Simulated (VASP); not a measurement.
# SnSO in VASP: single point with HSE06

Aim: the single point of SnSO with HSE06.

Everything below comes from runs of VASP 6.6.1. Logs are shortened: lines on timing, memory, paths and dates and some standing lists are left out, and cuts for length are marked.

## 1. The cell of the first run

The cell holds a slab with vacuum, 3 atoms: a = 3.327 Å, b = 3.327 Å, c = 29.507 Å, α = 90.00°, β = 90.00°, γ = 120.00°.

## 2. Single point, HSE06

File POSCAR:

```
SnSO
1.0
    3.3271580875      0.0000000000      0.0000000000
   -1.6635790437      2.8814034262      0.0000000000
    0.0000000000      0.0000000000     29.5065667984
Sn O S
1 1 1
Direct
    0.3333333333      0.6666666667      0.3117137715
    0.6666666667      0.3333333333      0.3486694444
    0.6666666667      0.3333333333      0.2546673281
```

File INCAR.step1:

```
SYSTEM = SnSO
PREC = Accurate
ENCUT = 520
EDIFF = 1E-5
ISMEAR = -1
SIGMA = 0.02
LREAL = .FALSE.
LASPH = .TRUE.
NELM = 60
ALGO = Normal
ISIF = 2
LWAVE = .TRUE.
LCHARG = .FALSE.
LDIPOL = .TRUE.
IDIPOL = 3
DIPOL = 0.5 0.5 0.305
NBANDS = 20
GGA = PE
```

File INCAR.step2:

```
SYSTEM = SnSO
PREC = Accurate
ENCUT = 520
EDIFF = 1E-6
ISMEAR = -1
SIGMA = 0.02
LREAL = .FALSE.
LASPH = .TRUE.
NELM = 60
ALGO = Normal
ISIF = 2
LWAVE = .FALSE.
LCHARG = .FALSE.
LDIPOL = .TRUE.
IDIPOL = 3
DIPOL = 0.5 0.5 0.305
GGA = PE
LHFCALC = .TRUE.
HFSCREEN = 0.2079
PRECFOCK = Normal
NBANDS = 20
ISTART = 1
```

File KPOINTS:

```
regular mesh
0
G
  6 6 1
  0 0 0
```

Potentials or basis: VASP PAW PBE potentials, release 64 (Sn_d, O, S).

The run is started by

```sh
$ cat potpaw_PBE.64/Sn_d/POTCAR potpaw_PBE.64/O/POTCAR potpaw_PBE.64/S/POTCAR > POTCAR
$ cp INCAR.step1 INCAR
$ mpirun -np 1 vasp_std > vasp.out
$ cp INCAR.step2 INCAR
$ mpirun -np 1 vasp_std > vasp.out
```

OUTCAR:

```text
SYSTEM = SnSO
   PREC = Accurate
   ENCUT = 520
   EDIFF = 1E-6
   ISMEAR = -1
   LREAL = .FALSE.
   LASPH = .TRUE.
   NELM = 60
   ISIF = 2
   GGA = PE
   LHFCALC = .TRUE.
   HFSCREEN = 0.2079
   PRECFOCK = Normal
   ISTART = 1

 ion  position               nearest neighbor table
   1  0.333  0.667  0.312-   2 2.21   2 2.21   2 2.21   3 2.55   3 2.55   3 2.55
   2  0.667  0.333  0.349-   1 2.21   1 2.21   1 2.21
   3  0.667  0.333  0.255-   1 2.55   1 2.55   1 2.55

  LATTYP: Found a hexagonal cell.
 ALAT       =     3.3271580875
 C/A-ratio  =     8.8683994035

  Lattice vectors:

 A1 = (   3.3271580875,   0.0000000000,   0.0000000000)
 A2 = (  -1.6635790437,   2.8814034262,   0.0000000000)
 A3 = (   0.0000000000,   0.0000000000,  29.5065667984)

Analysis of symmetry for initial positions (statically):
=====================================================================
 Subroutine PRICEL returns:
 Original cell was already a primitive cell.

 Routine SETGRP: Setting up the symmetry group for a
 hexagonal supercell.

 Subroutine GETGRP returns: Found  6 space group operations
 (whereof  6 operations were pure point group operations)
 out of a pool of 24 trial point group operations.

The static configuration has the point symmetry C_3v.

Analysis of symmetry for dynamics (positions and initial velocities):
=====================================================================
 Subroutine PRICEL returns:
 Original cell was already a primitive cell.

 Routine SETGRP: Setting up the symmetry group for a
 hexagonal supercell.

 Subroutine GETGRP returns: Found  6 space group operations
 (whereof  6 operations were pure point group operations)
 out of a pool of 24 trial point group operations.

The dynamic configuration has the point symmetry C_3v.

 Subroutine INISYM returns: Found  6 space group operations
 (whereof  6 operations are pure point group operations),
 and found     1 'primitive' translations

----------------------------------------------------------------------------------------

                                     Primitive cell

  volume of cell :     282.8761

  direct lattice vectors                    reciprocal lattice vectors
     3.327158087  0.000000000  0.000000000     0.300556804  0.173526551  0.000000000
[... 80 lines left out ...]
   PSTRESS=    0.0 pullay stress
   NELECT =      26.0000    total number of electrons
   NUPDOWN=      -1.0000    fix difference up-down
   EMIN   =  10.00;   EMAX   =-10.00  energy-range for DOS
   EFERMI =   0.00;   METHOD = LEGACY
   ISMEAR =    -1;   SIGMA  =   0.02  broadening in eV -4-tet -1-fermi 0-gaus
   EFERMI_NEDOS =   21; number of points for ismear=-14 and -15
   IALGO  =     38    algorithm
   IMIX   =      1    mixing-type and parameters
     AMIX     =   0.40;   BMIX     =  1.00
     AMIX_MAG =   1.60;   BMIX_MAG =  1.00
  volume/ion in A,a.u.               =      94.29       636.31
  Fermi-wavevector in a.u.,A,eV,Ry     =   0.738812  1.396152  7.426645  0.545843
  Thomas-Fermi vector in A             =   1.832824
   LORBIT       =      0    0 simple, 1 ext, 2 COOP (PROOUT), +10 PAW based schemes
   GGA     = PE    functional components
   LHFCALC =     T    Hartree Fock is set to
   PRECFOCK=normal    Normal, Fast or Accurate (Low or Medium for compatibility)
   ENCUT4O =  -1.0   cutoff for four orbital integrals eV
   NKREDX  =     1    reduce k-point grid by
   NKREDY  =     1    reduce k-point grid by
   NKREDZ  =     1    reduce k-point grid by
   AEXX    =    0.2500 exact exchange contribution
   HFSCREEN=    0.2079 screening length (either q_TF or 0.3 A-1)
   HFSCREENC=   0.2079 screening length for correlation (either q_TF or 0.3 A-1)
   ENCUTFOCK=  -1.0 apply spherical cutoff to Coloumb kernel
   IVDW    =     0    specifies the selected vdW correction
   LEPSILON=     F    determine dielectric tensor
   LRPA    =     F    only Hartree local field effects (RPA)
 non-spin polarized calculation
  energy-cutoff  :      520.00
  volume of cell :      282.88
 maximum number of plane-waves:      7632
 NGX is ok and might be reduce to    28
  NGX = 20; NGY = 20; NGZ =168

 number of electron      25.9999999 magnetization

 dipolmoment           0.000000      0.000000      0.033408 electrons x Angstroem

 Free energy of the ion-electron system (eV)
  ---------------------------------------------------
  ext. energy  EPLUGINS =         0.00000000
  ---------------------------------------------------
  free energy    TOTEN  =       -17.90661147 eV

  energy without entropy =      -17.90622074  energy(sigma->0) =      -17.90641611

 E-fermi :  -4.2004     XC(G=0):  -1.9132

 val. band max:       -4.2791908927   @ k =   0.0000   0.0000   0.0000
 cond. band min:      -4.1359633823   @ k =   0.0000   0.0000   0.0000
 fundamental gap:      0.1432275105
 Fermi energy:        -4.2004487583

 k-point     1 :       0.0000    0.0000    0.0000
  band No.  band energies     occupation
      1     -28.5431      2.00000
      2     -28.5431      2.00000
      3     -28.4871      2.00000
      4     -28.3790      2.00000
      5     -28.3790      2.00000
      6     -25.4425      2.00000
[... 150 lines left out ...]
     19       6.5169      0.00000
     20       6.9200      0.00000

------------------------ aborting loop because EDIFF is reached ----------------------------------------

 vacuum level on the upper side and lower side of the slab       (xc-potential included)         0.249        -0.312

  FORCE on cell =-STRESS in cart. coord.  units (eV):
  Direction    XX          YY          ZZ          XY          YZ          ZX
  --------------------------------------------------------------------------------------
  -------------------------------------------------------------------------------------
  Total       -0.3656498     -0.3656498     -0.8454516     -0.0000000      0.0000000      0.0000000
  in kB       -2.0709985     -2.0709985     -4.7885404     -0.0000000      0.0000000      0.0000000
  external PRESSURE =      -2.9768458 kB  Pullay stress =       0.0000000 kB

 VOLUME and BASIS-vectors are now :
 -----------------------------------------------------------------------------
  energy-cutoff  :      520.00
  volume of cell :      282.88
      direct lattice vectors                 reciprocal lattice vectors
     3.327158087  0.000000000  0.000000000     0.300556804  0.173526551  0.000000000
    -1.663579044  2.881403426  0.000000000     0.000000000  0.347053103  0.000000000
     0.000000000  0.000000000 29.506566798     0.000000000  0.000000000  0.033890761

 POSITION                                       TOTAL-FORCE (eV/Angst)
 -----------------------------------------------------------------------------------
     -0.00000      1.92094      9.19760        -0.000000      0.000000     -0.222007
      1.66358      0.96047     10.28804         0.000000     -0.000000     -0.161115
      1.66358      0.96047      7.51436         0.000000     -0.000000      0.383121
 -----------------------------------------------------------------------------------
    total drift:                                0.000004     -0.000013     -0.000140

  FREE ENERGIE OF THE ION-ELECTRON SYSTEM (eV)
  ---------------------------------------------------
  free  energy   TOTEN  =       -17.9066114719 eV

  energy  without entropy=      -17.9062207383  energy(sigma->0) =      -17.90641611

 vacuum level on the upper side and lower side of the slab         2.518         1.953
```

OUTCAR.step1:

```text
SYSTEM = SnSO
   PREC = Accurate
   ENCUT = 520
   EDIFF = 1E-5
   ISMEAR = -1
   LREAL = .FALSE.
   LASPH = .TRUE.
   NELM = 60
   ISIF = 2
[... 371 lines left out ...]
      1.66358      0.96047     10.28804         0.000000      0.000000      0.396627
      1.66358      0.96047      7.51436        -0.000000      0.000000     -0.510880
 -----------------------------------------------------------------------------------
    total drift:                               -0.000000      0.000000     -0.000492

  FREE ENERGIE OF THE ION-ELECTRON SYSTEM (eV)
  ---------------------------------------------------
  free  energy   TOTEN  =       -14.2118333329 eV

  energy  without entropy=      -14.2102930045  energy(sigma->0) =      -14.21106317

 vacuum level on the upper side and lower side of the slab         2.579         1.946
```

OSZICAR.step1:

```text
N       E                     dE             d eps       ncg     rms          rms(c)
DAV:   1     0.204396278988E+03    0.20440E+03   -0.11123E+04   336   0.102E+03
DAV:   2     0.116529296797E+02   -0.19274E+03   -0.18441E+03   396   0.241E+02
DAV:   3    -0.154422206436E+02   -0.27095E+02   -0.26996E+02   352   0.107E+02
DAV:   4    -0.162327344146E+02   -0.79051E+00   -0.78894E+00   396   0.209E+01
DAV:   5    -0.162435319420E+02   -0.10798E-01   -0.10796E-01   380   0.257E+00    0.105E+01
DAV:   6    -0.144322417435E+02    0.18113E+01   -0.11555E+01   408   0.431E+01    0.602E+00
DAV:   7    -0.142448878049E+02    0.18735E+00   -0.37505E+00   360   0.104E+01    0.388E+00
DAV:   8    -0.142153113970E+02    0.29576E-01   -0.79427E-01   380   0.533E+00    0.994E-01
DAV:   9    -0.142111214948E+02    0.41899E-02   -0.84028E-02   356   0.175E+00    0.389E-01
DAV:  10    -0.142115491339E+02   -0.42764E-03   -0.10825E-02   392   0.613E-01    0.296E-01
DAV:  11    -0.142115941570E+02   -0.45023E-04   -0.45606E-03   336   0.413E-01    0.671E-02
DAV:  12    -0.142116121100E+02   -0.17953E-04   -0.56070E-04   400   0.169E-01    0.333E-02
DAV:  13    -0.142116580611E+02   -0.45951E-04   -0.45236E-05   348   0.628E-02    0.176E-02
DAV:  14    -0.142117096030E+02   -0.51542E-04   -0.15361E-05   308   0.222E-02    0.627E-03
DAV:  15    -0.142117633732E+02   -0.53770E-04   -0.95687E-06   316   0.183E-02    0.565E-03
DAV:  16    -0.142117902344E+02   -0.26861E-04   -0.18724E-06   300   0.899E-03    0.267E-03
DAV:  17    -0.142118243781E+02   -0.34144E-04   -0.31588E-06   312   0.768E-03    0.208E-03
DAV:  18    -0.142118333329E+02   -0.89548E-05   -0.56320E-07   300   0.422E-03
   1 F= -.14211833E+02 E0= -.14211063E+02  d E =-.154033E-02
```

It took 36 min on 1 thread of Intel Xeon Platinum 8375C at 2.90GHz (Ice Lake), shared host; peak memory 0.6 GiB.

Results:

| Item | Value |
| --- | --- |
| Free energy | -17.9066 eV |
| Largest force | 0.383 eV/Å |
| Band gap on the k mesh | 0.14 eV |

Forces in eV/Å, atoms in the order of the input:
```
Sn   0.000  0.000 -0.222
O    0.000  0.000 -0.161
S    0.000  0.000  0.383
```

Caveat: the PAW data sets were made with another functional, which shifts forces and pressure a little; spin-orbit coupling is left out, which moves the levels of the heavy elements.
